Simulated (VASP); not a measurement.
# Ba2Ho3Te (P4mm) in VASP: relaxation of cell and atoms with PBE

Aim: the relaxation of cell and atoms of Ba2Ho3Te with PBE.

All numbers are computed with VASP 6.6.1; they aren't measurements. Logs are shortened: lines on timing, memory, paths and dates and some standing lists are left out, and cuts for length are marked.

## 1. The cell of the first run

Symmetry: P4mm, No. 99, tetragonal system. Conventional cell: a = 5.025 Å, b = 5.025 Å, c = 8.363 Å, α = 90.00°, β = 90.00°, γ = 90.00°. Ba (site symmetry 4mm) has 1 Ba at 3.31 Å and 4 Te at 3.59 Å and 8 Ho at 3.79 to 4.53 Å within 4.6 Å. Ba (site symmetry 4mm) has 1 Ba at 3.31 Å and 8 Ho at 3.35 to 3.59 Å within 4.4 Å. Ho (site symmetry 2mm) has 4 Ba at 3.35 to 3.79 Å and 2 Te at 3.43 Å and 6 Ho at 3.55 to 3.70 Å within 4.4 Å. Within 4.3 Å of Ho (site symmetry 4mm) lie 1 Te at 3.31 Å and 4 Ba at 3.59 Å and 4 Ho at 3.70 Å. Te (site symmetry 4mm) has 5 Ho at 3.31 to 3.43 Å and 4 Ba at 3.59 Å within 4.3 Å.

The cell was generated, and may not be a known phase.

## 2. Relaxation of cell and atoms, PBE

The input, INCAR:

```
SYSTEM = Ba2Ho3Te
PREC = Accurate
ENCUT = 500
EDIFF = 1E-7
ISMEAR = 0
SIGMA = 0.1
LREAL = .False.
LASPH = .True.
NELM = 200
ALGO = Normal
ISIF = 3
LWAVE = .False.
LCHARG = .False.
GGA = PE
IBRION = 2
NSW = 90
EDIFFG = -0.04
GGA_COMPAT = .False.
NELMIN = 4
LMAXMIX = 6
```

The input, KPOINTS:

```
Automatic mesh
0
Gamma
  4 4 2
  0 0 0
```

The input, POSCAR:

```
Ba2Ho3Te
1.0
    5.0247760022      0.0000000000      0.0000000000
    0.0000000000      5.0247760022      0.0000000000
    0.0000000000      0.0000000000      8.3631171204
Ba Ho Te
2 3 1
Direct
    0.5000000000      0.5000000000      0.2341289068
    0.5000000000      0.5000000000      0.8381532303
    0.0000000000      0.5000000000      0.5728305028
    0.5000000000      0.0000000000      0.5728305028
    0.0000000000      0.0000000000      0.8973581225
    0.0000000000      0.0000000000      0.2928669248
```

Potentials or basis: VASP PAW PBE potentials, release 64 (Ba_sv, Ho_3, Te), 4f in core.

Started as:

```console
$ cat potpaw_PBE.64/Ba_sv/POTCAR potpaw_PBE.64/Ho_3/POTCAR potpaw_PBE.64/Te/POTCAR > POTCAR
$ mpirun -np 1 vasp_std > vasp.out
```

OUTCAR:

```text
SYSTEM = Ba2Ho3Te
   PREC = Accurate
   ENCUT = 500
   EDIFF = 1E-7
   ISMEAR = 0
   LREAL = .False.
   LASPH = .True.
   NELM = 200
   ISIF = 3
   GGA = PE
   IBRION = 2
   NSW = 90
   EDIFFG = -0.04
   NELMIN = 4

 ion  position               nearest neighbor table
   1  0.500  0.500  0.234-   2 3.31   6 3.59   6 3.59   6 3.59   6 3.59   4 3.79   3 3.79   3 3.79
                             4 3.79
   2  0.500  0.500  0.838-   1 3.31   3 3.35   4 3.35   4 3.35   3 3.35   5 3.59   5 3.59   5 3.59
                             5 3.59
   3  0.000  0.500  0.573-   2 3.35   2 3.35   6 3.43   6 3.43   4 3.55   4 3.55   4 3.55   4 3.55
                             5 3.70   5 3.70   1 3.79   1 3.79
   4  0.500  0.000  0.573-   2 3.35   2 3.35   6 3.43   6 3.43   3 3.55   3 3.55   3 3.55   3 3.55
                             5 3.70   5 3.70   1 3.79   1 3.79
   5  0.000  0.000  0.897-   6 3.31   2 3.59   2 3.59   2 3.59   2 3.59   3 3.70   3 3.70   4 3.70
                             4 3.70
   6  0.000  0.000  0.293-   5 3.31   4 3.43   3 3.43   3 3.43   4 3.43   1 3.59   1 3.59   1 3.59
                             1 3.59

  LATTYP: Found a simple tetragonal cell.
 ALAT       =     5.0247760022
 C/A-ratio  =     1.6643761069

  Lattice vectors:

 A1 = (   5.0247760022,   0.0000000000,   0.0000000000)
 A2 = (   0.0000000000,   5.0247760022,   0.0000000000)
 A3 = (   0.0000000000,   0.0000000000,   8.3631171204)

Analysis of symmetry for initial positions (statically):
=====================================================================
 Subroutine PRICEL returns:
 Original cell was already a primitive cell.

 Routine SETGRP: Setting up the symmetry group for a
 simple tetragonal supercell.

 Subroutine GETGRP returns: Found  8 space group operations
 (whereof  8 operations were pure point group operations)
 out of a pool of 16 trial point group operations.

The static configuration has the point symmetry C_4v.

Analysis of symmetry for dynamics (positions and initial velocities):
=====================================================================
 Subroutine PRICEL returns:
 Original cell was already a primitive cell.

 Routine SETGRP: Setting up the symmetry group for a
 simple tetragonal supercell.

 Subroutine GETGRP returns: Found  8 space group operations
 (whereof  8 operations were pure point group operations)
 out of a pool of 16 trial point group operations.

The dynamic configuration has the point symmetry C_4v.

 Subroutine INISYM returns: Found  8 space group operations
 (whereof  8 operations are pure point group operations),
 and found     1 'primitive' translations

----------------------------------------------------------------------------------------

                                     Primitive cell

  volume of cell :     211.1551

  direct lattice vectors                    reciprocal lattice vectors
     5.024776002  0.000000000  0.000000000     0.199013847  0.000000000  0.000000000
     0.000000000  5.024776002  0.000000000     0.000000000  0.199013847  0.000000000
     0.000000000  0.000000000  8.363117120     0.000000000  0.000000000  0.119572641

  length of vectors
     5.024776002  5.024776002  8.363117120     0.199013847  0.199013847  0.119572641

  position of ions in fractional coordinates (direct lattice)
     0.500000000  0.500000000  0.234128907
     0.500000000  0.500000000  0.838153230
     0.000000000  0.500000000  0.572830503
     0.500000000  0.000000000  0.572830503
     0.000000000  0.000000000  0.897358123
     0.000000000  0.000000000  0.292866925

  ion indices of the primitive-cell ions
   primitive index   ion index
                 1           1
                 2           2
                 3           3
                 4           4
                 5           5
                 6           6

----------------------------------------------------------------------------------------

 KPOINTS: Automatic mesh

Automatic generation of k-mesh.
 Grid dimensions read from file:
 generate k-points for:    4    4    2

 Generating k-lattice:

  Cartesian coordinates                     Fractional coordinates (reciprocal lattice)
     0.049753462  0.000000000  0.000000000     0.250000000  0.000000000  0.000000000
     0.000000000  0.049753462  0.000000000     0.000000000  0.250000000  0.000000000
     0.000000000  0.000000000  0.059786320     0.000000000  0.000000000  0.500000000

  Length of vectors
     0.049753462  0.049753462  0.059786320

  Shift w.r.t. Gamma in fractional coordinates (k-lattice)
     0.000000000  0.000000000  0.000000000

 Subroutine IBZKPT returns following result:
 ===========================================

 Found     12 irreducible k-points:

 Following reciprocal coordinates:
            Coordinates               Weight
  0.000000  0.000000  0.000000      1.000000
  0.250000  0.000000  0.000000      4.000000
  0.500000  0.000000  0.000000      2.000000
  0.250000  0.250000  0.000000      4.000000
  0.500000  0.250000  0.000000      4.000000
  0.500000  0.500000  0.000000      1.000000
  0.000000  0.000000  0.500000      1.000000
  0.250000  0.000000  0.500000      4.000000
  0.500000  0.000000  0.500000      2.000000
  0.250000  0.250000  0.500000      4.000000
  0.500000  0.250000  0.500000      4.000000
  0.500000  0.500000  0.500000      1.000000
   k-points           NKPTS =     12   k-points in BZ     NKDIM =     12   number of bands    NBANDS=     31
   number of dos      NEDOS =    301   number of ions     NIONS =      6
   total plane-waves  NPLWV = 102400
   dimension x,y,z NGX =    40 NGY =   40 NGZ =   64
   dimension x,y,z NGXF=    80 NGYF=   80 NGZF=  128
   ions per type =               2   3   1
   NGX,Y,Z   is equivalent  to a cutoff of  13.23, 13.23, 12.72 a.u.
   NGXF,Y,Z  is equivalent  to a cutoff of  26.47, 26.47, 25.44 a.u.
 SYSTEM =  Ba2Ho3Te
   PREC   = accura    normal or accurate (medium, high low for compatibility)
   ISTART =      0    job   : 0-new  1-cont  2-samecut
   ICHARG =      2    charge: 1-file 2-atom 10-const
   ISPIN  =      1    spin polarized calculation?
   LNONCOLLINEAR =      F non collinear calculations
   LSORBIT =      F    spin-orbit coupling
   LASPH  =      T    aspherical Exc in radial PAW
   ENCUT  =  500.0 eV  36.75 Ry    6.06 a.u.   9.16  9.16 15.25*2*pi/ulx,y,z
   NELM   =    200;   NELMIN=  4; NELMDL= -5     # of ELM steps
   EDIFF  = 0.1E-06   stopping-criterion for ELM
   LREAL  =      F    real-space projection
   EDIFFG = -.4E-01   stopping-criterion for IOM
   NSW    =     90    number of steps for IOM
   IBRION =      2    ionic relax: 0-MD 1-quasi-New 2-CG
   NFREE  =      1    steps in history (QN), initial steepest desc. (CG)
   ISIF   =      3    stress and relaxation
   ISYM   =      2    0-nonsym 1-usesym 2-fastsym
   POTIM  = 0.5000    time-step for ionic-motion
   TEBEG  =    0.0;   TEEND  =   0.0 temperature during run
   PSTRESS=    0.0 pullay stress
   NELECT =      53.0000    total number of electrons
   NUPDOWN=      -1.0000    fix difference up-down
   EMIN   =  10.00;   EMAX   =-10.00  energy-range for DOS
   EFERMI =   0.00;   METHOD = LEGACY
   ISMEAR =     0;   SIGMA  =   0.10  broadening in eV -4-tet -1-fermi 0-gaus
   EFERMI_NEDOS =   21; number of points for ismear=-14 and -15
   IALGO  =     38    algorithm
   IMIX   =      4    mixing-type and parameters
     AMIX     =   0.40;   BMIX     =  1.00
     AMIX_MAG =   1.60;   BMIX_MAG =  1.00
  volume/ion in A,a.u.               =      35.19       237.49
  Fermi-wavevector in a.u.,A,eV,Ry     =   1.032681  1.951484 14.509666  1.066430
  Thomas-Fermi vector in A             =   2.166891
   LORBIT       =      0    0 simple, 1 ext, 2 COOP (PROOUT), +10 PAW based schemes
   GGA     = PE    functional components
   LHFCALC =     F    Hartree Fock is set to
   AEXX    =    0.0000 exact exchange contribution
   IVDW    =     0    specifies the selected vdW correction
   LEPSILON=     F    determine dielectric tensor
   LRPA    =     F    only Hartree local field effects (RPA)
 conjugate gradient relaxation of ions
 non-spin polarized calculation
 Gauss-broadening in eV      SIGMA  =   0.10
  energy-cutoff  :      500.00
  volume of cell :      211.16
 maximum number of plane-waves:      5386
 NGX is ok and might be reduce to    40

--------------------------------------- Ionic step        1  -------------------------------------------

 number of electron      53.0000001 magnetization

 Free energy of the ion-electron system (eV)
  ---------------------------------------------------
  ext. energy  EPLUGINS =         0.00000000
  ---------------------------------------------------
  free energy    TOTEN  =       -21.59020436 eV

  energy without entropy =      -21.56124024  energy(sigma->0) =      -21.57572230

------------------------ aborting loop because EDIFF is reached ----------------------------------------

  FORCE on cell =-STRESS in cart. coord.  units (eV):
  Direction    XX          YY          ZZ          XY          YZ          ZX
  --------------------------------------------------------------------------------------
  -------------------------------------------------------------------------------------
  Total        0.7321588      0.7321588      3.5822807      0.0000000      0.0000000      0.0000000
  in kB        5.5553869      5.5553869     27.1811986      0.0000000      0.0000000      0.0000000
  external PRESSURE =      12.7639908 kB  Pullay stress =       0.0000000 kB
[... 101 lines left out ...]
  FREE ENERGIE OF THE ION-ELECTRON SYSTEM (eV)
  ---------------------------------------------------
  free  energy   TOTEN  =       -21.6623406378 eV

  energy  without entropy=      -21.6347562664  energy(sigma->0) =      -21.64854845

[... ionic steps 4 to 24 ...]

--------------------------------------- Ionic step       25  -------------------------------------------

 number of electron      52.9999997 magnetization

------------------------ aborting loop because EDIFF is reached ----------------------------------------

  FORCE on cell =-STRESS in cart. coord.  units (eV):
  Direction    XX          YY          ZZ          XY          YZ          ZX
  --------------------------------------------------------------------------------------
  -------------------------------------------------------------------------------------
  Total       -0.0375690     -0.0375690      0.0151081      0.0000000      0.0000000      0.0000000
  in kB       -0.2649927     -0.2649927      0.1065650      0.0000000      0.0000000      0.0000000
  external PRESSURE =      -0.1411401 kB  Pullay stress =       0.0000000 kB
[... 65 lines left out ...]
  energy  without entropy=      -21.7140820551  energy(sigma->0) =      -21.72602344

--------------------------------------- Ionic step       27  -------------------------------------------

 number of electron      52.9999997 magnetization

 Free energy of the ion-electron system (eV)
  ---------------------------------------------------
  ext. energy  EPLUGINS =         0.00000000
  ---------------------------------------------------
  free energy    TOTEN  =       -21.73826449 eV

  energy without entropy =      -21.71407065  energy(sigma->0) =      -21.72616757

 E-fermi :   3.3423     XC(G=0):  -8.9716

 val. band max:        3.2563949824   @ k =   0.2500   0.0000   0.5000
 cond. band min:       3.3444900563   @ k =   0.0000   0.0000   0.0000
 fundamental gap:      0.0880950739
 Fermi energy:         3.3423455642

 k-point     1 :       0.0000    0.0000    0.0000
  band No.  band energies     occupation
      1     -25.4007      2.00000
      2     -24.3939      2.00000
      3     -21.3563      2.00000
      4     -21.3563      2.00000
      5     -21.2778      2.00000
      6     -21.1158      2.00000
[... 430 lines left out ...]
  FREE ENERGIE OF THE ION-ELECTRON SYSTEM (eV)
  ---------------------------------------------------
  free  energy   TOTEN  =       -21.7382644894 eV

  energy  without entropy=      -21.7140706494  energy(sigma->0) =      -21.72616757

 reached required accuracy - stopping structural energy minimisation
```

Run time: 30 min. Hardware: 1 thread of Intel Xeon Platinum 8488C (Sapphire Rapids), shared host; peak memory 0.41 GiB.

Results:

```yaml
Free_energy: -21.7383 eV
Relaxed_volume: 37.82 Å³/atom
Relaxed_cell: a = 4.893 Å, b = 4.893 Å, c = 9.478 Å, α = 90.00°, β = 90.00°, γ = 90.00°
Space_group_after_relaxing_to_0.1_Å: P4mm (No. 99)
Energy_gained_by_relaxing: 24.7 meV/atom
Ionic_steps: 27
Pressure_after_relaxing: 0.1 GPa
Largest_force_after_relaxing: 0.028 eV/Å
Band_gap_on_the_k_mesh: zero (an odd number of electrons rules out a gap without spin polarisation)
```

Forces in eV/Å, atoms in the order of the input:
```
Ba   0.000  0.000  0.018
Ba   0.000  0.000 -0.028
Ho   0.000  0.000  0.012
Ho   0.000  0.000  0.012
Ho   0.000  0.000 -0.009
Te   0.000  0.000 -0.006
```

The path:
```tsv
step	energy change (eV)	largest force (eV/Å)	pressure (GPa)	volume (Å³)
1	0.0000	0.1441	1.28	211.16
2	-0.0684	0.1729	-0.04	219.80
3	-0.0721	0.1871	-0.42	222.75
4	-0.0887	0.2024	-0.22	221.21
5	-0.0972	0.2313	0.06	219.21
6	-0.1060	0.2065	0.04	219.23
7	-0.1190	0.1215	0.00	219.28
8	-0.1192	0.1314	0.00	219.29
9	-0.1233	0.0917	0.05	219.27
10	-0.1264	0.0905	0.16	219.23
11	-0.1290	0.1138	-0.20	222.54
12	-0.1291	0.1109	-0.16	222.11
13	-0.1315	0.0979	-0.14	222.46
14	-0.1347	0.1003	-0.08	223.27
15	-0.1317	0.2356	0.09	224.87
16	-0.1351	0.1400	-0.04	223.70
17	-0.1383	0.1258	0.06	223.47
18	-0.1411	0.0997	0.26	223.03
19	-0.1432	0.0700	0.17	223.94
20	-0.1456	0.0645	-0.03	226.08
21	-0.1456	0.0702	-0.07	226.55
22	-0.1463	0.0578	-0.06	226.68
23	-0.1471	0.0436	-0.04	226.94
24	-0.1470	0.0813	0.02	227.45
25	-0.1473	0.0599	-0.01	227.15
26	-0.1478	0.0452	0.03	227.06
27	-0.1481	0.0282	0.09	226.94
```

Final structure:
```cif
data_structure
_symmetry_space_group_name_H-M 'P 1'
_symmetry_Int_Tables_number 1
_cell_length_a 4.8934
_cell_length_b 4.8934
_cell_length_c 9.4777
_cell_angle_alpha 90.000
_cell_angle_beta 90.000
_cell_angle_gamma 90.000
_cell_volume 226.94
loop_
_atom_site_label
_atom_site_type_symbol
_atom_site_fract_x
_atom_site_fract_y
_atom_site_fract_z
_atom_site_occupancy
Ba1 Ba 0.50000 0.50000 0.22184 1
Ba2 Ba 0.50000 0.50000 0.84758 1
Ho1 Ho 0.00000 0.50000 0.57032 1
Ho2 Ho 0.50000 0.00000 0.57032 1
Ho3 Ho 0.00000 0.00000 0.86214 1
Te1 Te 0.00000 0.00000 0.33598 1
```

Caveat: the k points lie up to 0.33 Å⁻¹ apart in the final cell, too coarse for converged energies and pressures of a metal; spin-orbit coupling is left out, which moves the levels of the heavy elements; the 4f electrons are frozen in the core, so they carry no moment and show no levels. Spin polarisation is off, so any magnetic state and its effect on volume and gap are missing.

The gap in the log of VASP goes by the Fermi energy; the results here count the filled bands.